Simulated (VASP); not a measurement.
# PdSO in VASP: a series of runs

The runs below take PdSO through single point, with r2SCAN.

Everything below comes from runs of VASP 6.6.1. Logs are shortened: lines on timing, memory, paths and dates and some standing lists are left out, and cuts for length are marked.

## (1) The cell of the first run

The cell holds a slab with vacuum, 3 atoms: a = 3.290 Å, b = 3.290 Å, c = 29.164 Å, α = 90.00°, β = 90.00°, γ = 120.00°.

## (2) Single point, r2SCAN

POSCAR reads:

```
PdSO
1.0
    3.2895207330      0.0000000000      0.0000000000
   -1.6447603665      2.8488085211      0.0000000000
    0.0000000000      0.0000000000     29.1641312776
Pd O S
1 1 1
Direct
    0.0000000000      0.0000000000      0.3120426391
    0.3333333333      0.6666666667      0.3450121714
    0.6666666667      0.3333333333      0.2687399523
```

INCAR.step1 reads:

```
PREC = Accurate ; ENCUT = 580
ISMEAR = 0 ; SIGMA = 0.01
LREAL = False ; LASPH = True
NELM = 120 ; LDIPOL = True
IDIPOL = 3 ; DIPOL = 0.5 0.5 0.309
NBANDS = 18 ; GGA = PE
ALGO = Normal ; EDIFF = 1E-5
LWAVE = True ; LCHARG = False
GGA_COMPAT = False ; NELMDL = -8
```

INCAR.step2 reads:

```
PREC = Accurate ; ENCUT = 580
EDIFF = 1E-6 ; ISMEAR = 0
SIGMA = 0.01 ; LREAL = False
LASPH = True ; NELM = 120
ALGO = Normal ; ISIF = 2
LWAVE = False ; LCHARG = False
LDIPOL = True ; IDIPOL = 3
DIPOL = 0.5 0.5 0.309 ; METAGGA = R2SCAN
LMIXTAU = True ; NBANDS = 18
ISTART = 1 ; GGA_COMPAT = False
```

KPOINTS reads:

```
regular mesh
0
Gamma
  2 2 1
```

Potentials or basis: VASP PAW PBE potentials, release 64 (Pd, O, S).

Started as:

```
> cat potpaw_PBE.64/Pd/POTCAR potpaw_PBE.64/O/POTCAR potpaw_PBE.64/S/POTCAR > POTCAR
> cp INCAR.step1 INCAR
> mpirun -np 1 vasp_std > vasp.out
> cp INCAR.step2 INCAR
> mpirun -np 1 vasp_std > vasp.out
```

OUTCAR:

```text
PREC = Accurate
   ENCUT = 580
   EDIFF = 1E-6
   ISMEAR = 0
   LREAL = False
   LASPH = True
   NELM = 120
   ISIF = 2
   METAGGA = R2SCAN
   ISTART = 1

 ion  position               nearest neighbor table
   1  0.000  0.000  0.312-   2 2.13   2 2.13   2 2.13   3 2.28   3 2.28   3 2.28
   2  0.333  0.667  0.345-   1 2.13   1 2.13   1 2.13
   3  0.667  0.333  0.269-   1 2.28   1 2.28   1 2.28

  LATTYP: Found a hexagonal cell.
 ALAT       =     3.2895207330
 C/A-ratio  =     8.8657691028

  Lattice vectors:

 A1 = (   3.2895207330,   0.0000000000,   0.0000000000)
 A2 = (  -1.6447603665,   2.8488085211,   0.0000000000)
 A3 = (   0.0000000000,   0.0000000000,  29.1641312776)

Analysis of symmetry for initial positions (statically):
=====================================================================
 Subroutine PRICEL returns:
 Original cell was already a primitive cell.

 Routine SETGRP: Setting up the symmetry group for a
 hexagonal supercell.

 Subroutine GETGRP returns: Found  6 space group operations
 (whereof  6 operations were pure point group operations)
 out of a pool of 24 trial point group operations.

The static configuration has the point symmetry C_3v.

Analysis of symmetry for dynamics (positions and initial velocities):
=====================================================================
 Subroutine PRICEL returns:
 Original cell was already a primitive cell.

 Routine SETGRP: Setting up the symmetry group for a
 hexagonal supercell.

 Subroutine GETGRP returns: Found  6 space group operations
 (whereof  6 operations were pure point group operations)
 out of a pool of 24 trial point group operations.

The dynamic configuration has the point symmetry C_3v.

 Subroutine INISYM returns: Found  6 space group operations
 (whereof  6 operations are pure point group operations),
 and found     1 'primitive' translations

----------------------------------------------------------------------------------------

                                     Primitive cell

  volume of cell :     273.3033

  direct lattice vectors                    reciprocal lattice vectors
     3.289520733  0.000000000  0.000000000     0.303995652  0.175511972  0.000000000
    -1.644760366  2.848808521  0.000000000     0.000000000  0.351023943  0.000000000
     0.000000000  0.000000000 29.164131278     0.000000000  0.000000000  0.034288695

[... 71 lines left out ...]
   TEBEG  =    0.0;   TEEND  =   0.0 temperature during run
   PSTRESS=    0.0 pullay stress
   NELECT =      22.0000    total number of electrons
   NUPDOWN=      -1.0000    fix difference up-down
   EMIN   =  10.00;   EMAX   =-10.00  energy-range for DOS
   EFERMI =   0.00;   METHOD = LEGACY
   ISMEAR =     0;   SIGMA  =   0.01  broadening in eV -4-tet -1-fermi 0-gaus
   EFERMI_NEDOS =   21; number of points for ismear=-14 and -15
   IALGO  =     38    algorithm
   IMIX   =      4    mixing-type and parameters
     AMIX     =   0.40;   BMIX     =  1.00
     AMIX_MAG =   1.60;   BMIX_MAG =  1.00
  volume/ion in A,a.u.               =      91.10       614.78
  Fermi-wavevector in a.u.,A,eV,Ry     =   0.706861  1.335774  6.798186  0.499653
  Thomas-Fermi vector in A             =   1.792755
   LORBIT       =      0    0 simple, 1 ext, 2 COOP (PROOUT), +10 PAW based schemes
   METAGGA = R2SCAN    functional components
   LHFCALC =     F    Hartree Fock is set to
   AEXX    =    0.0000 exact exchange contribution
   IVDW    =     0    specifies the selected vdW correction
   LEPSILON=     F    determine dielectric tensor
   LRPA    =     F    only Hartree local field effects (RPA)
 non-spin polarized calculation
 Gauss-broadening in eV      SIGMA  =   0.01
  energy-cutoff  :      580.00
  volume of cell :      273.30
 maximum number of plane-waves:      8719
 NGX is ok and might be reduce to    28
   NGX = 13   NGY = 13   NGZ =115

 number of electron      22.0000001 magnetization

 dipolmoment           0.000000      0.000000      0.135782 electrons x Angstroem

 Free energy of the ion-electron system (eV)
  ---------------------------------------------------
  ext. energy  EPLUGINS =         0.00000000
  ---------------------------------------------------
  free energy    TOTEN  =       -38.30353297 eV

  energy without entropy =      -38.30353297  energy(sigma->0) =      -38.30353297

 E-fermi :  -5.3958     XC(G=0):  -2.1155

 val. band max:       -5.4773379353   @ k =   0.0000   0.0000   0.0000
 cond. band min:      -3.0785084410   @ k =   0.5000   0.0000   0.0000
 fundamental gap:      2.3988294943
 Fermi energy:        -5.3957812018

 k-point     1 :       0.0000    0.0000    0.0000
  band No.  band energies     occupation
      1     -23.1939      2.00000
      2     -19.3480      2.00000
      3     -10.9843      2.00000
      4     -10.9843      2.00000
      5     -10.7445      2.00000
      6      -8.2495      2.00000
[... 10 lines left out ...]
     17       2.2871      0.00000
     18       3.1000      0.00000

 k-point     2 :       0.5000    0.0000    0.0000
  band No.  band energies     occupation
      1     -22.8240      2.00000
      2     -18.5001      2.00000
      3     -11.6241      2.00000
      4     -10.3847      2.00000
      5      -9.8963      2.00000
      6      -8.3702      2.00000
[... 10 lines left out ...]
     17       5.3486      0.00000
     18       5.5940      0.00000

------------------------ aborting loop because EDIFF is reached ----------------------------------------

 vacuum level on the upper side and lower side of the slab       (xc-potential included)         1.286        -1.291

  FORCE on cell =-STRESS in cart. coord.  units (eV):
  Direction    XX          YY          ZZ          XY          YZ          ZX
  --------------------------------------------------------------------------------------
  -------------------------------------------------------------------------------------
  Total       -1.3408926     -1.3408926     -1.6301929      0.0000000      0.0000000      0.0000000
  in kB       -7.8606715     -7.8606715     -9.5566275      0.0000000      0.0000000      0.0000000
  external PRESSURE =      -8.4259902 kB  Pullay stress =       0.0000000 kB

 VOLUME and BASIS-vectors are now :
 -----------------------------------------------------------------------------
  energy-cutoff  :      580.00
  volume of cell :      273.30
      direct lattice vectors                 reciprocal lattice vectors
     3.289520733  0.000000000  0.000000000     0.303995652  0.175511972  0.000000000
    -1.644760366  2.848808521  0.000000000     0.000000000  0.351023943  0.000000000
     0.000000000  0.000000000 29.164131278     0.000000000  0.000000000  0.034288695

 POSITION                                       TOTAL-FORCE (eV/Angst)
 -----------------------------------------------------------------------------------
      0.00000      0.00000      9.10045         0.000000      0.000000     -0.341527
     -0.00000      1.89921     10.06198        -0.000000     -0.000000     -0.521259
      1.64476      0.94960      7.83757         0.000000      0.000000      0.862786
 -----------------------------------------------------------------------------------
    total drift:                               -0.000000      0.000000     -0.000485

  FREE ENERGIE OF THE ION-ELECTRON SYSTEM (eV)
  ---------------------------------------------------
  free  energy   TOTEN  =       -38.3035329720 eV

  energy  without entropy=      -38.3035329720  energy(sigma->0) =      -38.30353297

 vacuum level on the upper side and lower side of the slab         3.235         0.615
```

OUTCAR.step1:

```text
PREC = Accurate
   ENCUT = 580
   ISMEAR = 0
   LREAL = False
   LASPH = True
   NELM = 120
   GGA = PE
   EDIFF = 1E-5
   NELMDL = -8

 ion  position               nearest neighbor table
[... 243 lines left out ...]
     -0.00000      1.89921     10.06198         0.000000     -0.000000     -0.320691
      1.64476      0.94960      7.83757        -0.000000      0.000000      0.734162
 -----------------------------------------------------------------------------------
    total drift:                               -0.000000     -0.000000     -0.000134

  FREE ENERGIE OF THE ION-ELECTRON SYSTEM (eV)
  ---------------------------------------------------
  free  energy   TOTEN  =       -15.5540379409 eV

  energy  without entropy=      -15.5540379409  energy(sigma->0) =      -15.55403794

 vacuum level on the upper side and lower side of the slab         3.173         0.658
```

Run time: 3 min. Hardware: 1 thread of Intel Xeon 8481C, shared host; peak memory 0.48 GiB.

Results:

```yaml
Free_energy: -38.3035 eV
Largest_force: 0.863 eV/Å
Band_gap_on_the_k_mesh: 2.40 eV (least direct gap 3.05 eV)
```

Forces in eV/Å, atoms in the order of the input:
```
Pd   0.000  0.000 -0.342
O    0.000  0.000 -0.521
S    0.000  0.000  0.863
```

Caveat: the k points lie up to 1.10 Å⁻¹ apart; the PAW data sets were made with another functional, which shifts forces and pressure a little.

## (3) Single point, r2SCAN

POSCAR is that of step 2.

INCAR.step1 reads:

```
  ALGO = Normal
  DIPOL = 0.5 0.5 0.309
  EDIFF = 1E-5
  ENCUT = 580
  GGA = PE
  GGA_COMPAT = F
  IDIPOL = 3
  ISMEAR = 0
  LASPH = T
  LCHARG = F
  LDIPOL = T
  LREAL = F
  LWAVE = T
  NBANDS = 18
  NELM = 120
  NELMDL = -8
  PREC = Accurate
  SIGMA = 0.01
```

INCAR.step2 reads:

```
  ALGO = Normal
  DIPOL = 0.5 0.5 0.309
  EDIFF = 1E-6
  ENCUT = 580
  GGA_COMPAT = F
  IDIPOL = 3
  ISIF = 2
  ISMEAR = 0
  ISTART = 1
  LASPH = T
  LCHARG = F
  LDIPOL = T
  LMIXTAU = T
  LREAL = F
  LWAVE = F
  METAGGA = R2SCAN
  NBANDS = 18
  NELM = 120
  PREC = Accurate
  SIGMA = 0.01
```

KPOINTS reads:

```
k-points
0
Gamma
  8 8 1
```

Potentials or basis: VASP PAW PBE potentials, release 64 (Pd, O, S).

Started as:

```
> cat potpaw_PBE.64/Pd/POTCAR potpaw_PBE.64/O/POTCAR potpaw_PBE.64/S/POTCAR > POTCAR
> cp INCAR.step1 INCAR
> mpirun -np 1 vasp_std > vasp.out
> cp INCAR.step2 INCAR
> mpirun -np 1 vasp_std > vasp.out
```

It took 10 min on 1 thread of Intel Xeon (Emerald Rapids), shared host; peak memory 0.54 GiB.

The run converged. Its results:

| Quantity | Value |
| --- | --- |
| Free energy | -37.5604 eV |
| Largest force | 0.030 eV/Å |
| Band gap on the k mesh | 1.12 eV (least direct gap 1.55 eV) |

Forces on the atoms (eV/Å):
```
Pd   0.000  0.000 -0.021
O    0.000  0.000  0.030
S    0.000  0.000 -0.009
```

Levels at points of the mesh, in eV from the valence-band top:
| k point | band 9 | band 10 | band 11 | band 12 | band 13 | band 14 |
| --- | --- | --- | --- | --- | --- | --- |
| (0.00, 0.00, 0.00) | -0.56 | -0.56 | -0.30 | 2.97 | 2.97 | 5.80 |
| (0.50, 0.00, 0.00) | -1.91 | -1.79 | -0.95 | 2.13 | 2.63 | 7.43 |

Caveat: the PAW data sets were made with another functional, which shifts forces and pressure a little.

## (4) Single point, r2SCAN

POSCAR is that of step 3.

INCAR.step1 reads:

```
ALGO     = Normal         # electronic algorithm
DIPOL    = 0.5 0.5 0.309
EDIFF    = 1E-5           # SCF threshold, eV
ENCUT    = 580            # plane-wave cutoff, eV
GGA      = PE             # functional
GGA_COMPAT= F            
IDIPOL   = 3            
ISMEAR   = 1              # smearing method
LASPH    = T              # aspherical terms in the spheres
LCHARG   = F              # write CHGCAR
LDIPOL   = T            
LREAL    = F              # projectors in reciprocal space
LWAVE    = T              # write WAVECAR
NBANDS   = 18             # bands
NELM     = 120            # most SCF steps
NELMDL   = -8           
PREC     = Accurate       # precision mode
SIGMA    = 0.001          # smearing width, eV
```

INCAR.step2 reads:

```
ALGO     = Normal         # electronic algorithm
DIPOL    = 0.5 0.5 0.309
EDIFF    = 1E-6           # SCF threshold, eV
ENCUT    = 580            # plane-wave cutoff, eV
GGA_COMPAT= F            
IDIPOL   = 3            
ISIF     = 2              # what is computed and relaxed
ISMEAR   = 1              # smearing method
ISTART   = 1            
LASPH    = T              # aspherical terms in the spheres
LCHARG   = T              # write CHGCAR
LDIPOL   = T            
LELF     = T              # ELF
LMIXTAU  = T            
LREAL    = F              # projectors in reciprocal space
LVACPOTAV= T            
LVHAR    = T            
LWAVE    = F              # write WAVECAR
METAGGA  = R2SCAN         # meta-GGA
NBANDS   = 18             # bands
NELM     = 120            # most SCF steps
PREC     = Accurate       # precision mode
SIGMA    = 0.001          # smearing width, eV
```

KPOINTS reads:

```
k-points
0
Gamma
  6 6 1
```

Started as:

```
> cat potpaw_PBE.64/Pd/POTCAR potpaw_PBE.64/O/POTCAR potpaw_PBE.64/S/POTCAR > POTCAR
> cp INCAR.step1 INCAR
> mpirun -np 1 vasp_std > vasp.out
> cp INCAR.step2 INCAR
> mpirun -np 1 vasp_std > vasp.out
```

It took 4.6 min on 1 thread of Intel Xeon 8481C, shared host; peak memory 0.51 GiB.

Results (log left out):

```yaml
Free_energy: -37.5646 eV
Largest_force: 0.022 eV/Å
Band_gap_on_the_k_mesh: 1.00 eV (least direct gap 1.55 eV)
```

Forces in eV/Å, atoms in the order of the input:
```
Pd   0.000  0.000 -0.017
O    0.000  0.000  0.022
S    0.000  0.000 -0.005
```

Levels at points of the mesh, in eV from the valence-band top:
```tsv
k point	band 8	band 9	band 10	band 11	band 12	band 13	band 14	band 15
(0.00, 0.00, 0.00)	-1.50	-0.54	-0.54	-0.28	2.99	2.99	5.82	6.36
(0.50, 0.00, 0.00)	-2.60	-1.89	-1.77	-0.93	2.16	2.65	7.45	8.21
```

Caveat: the PAW data sets were made with another functional, which shifts forces and pressure a little.

## (5) Overview

| k mesh | smearing | gap on the mesh (eV) | largest force (eV/Å) |
| --- | --- | --- | --- |
| 2 × 2 × 1 | gaussian 0.01 eV | 2.40 | 0.86 |
| 8 × 8 × 1 | gaussian 0.01 eV | 1.12 | 0.03 |
| 6 × 6 × 1 | methfessel-paxton 0.001 eV | 1.00 | 0.02 |

Alike in all rows: task single point; level r2SCAN; potentials or basis VASP PAW PBE potentials, release 64 (Pd, O, S); no spin polarisation; cell as given; cutoff (eV) 580.

Caveats: some runs use coarse meshes; the PAW data sets were made with another functional, which shifts forces and pressure a little.

Total energies depend on the potentials used, so only differences within one code and one set of settings carry meaning.
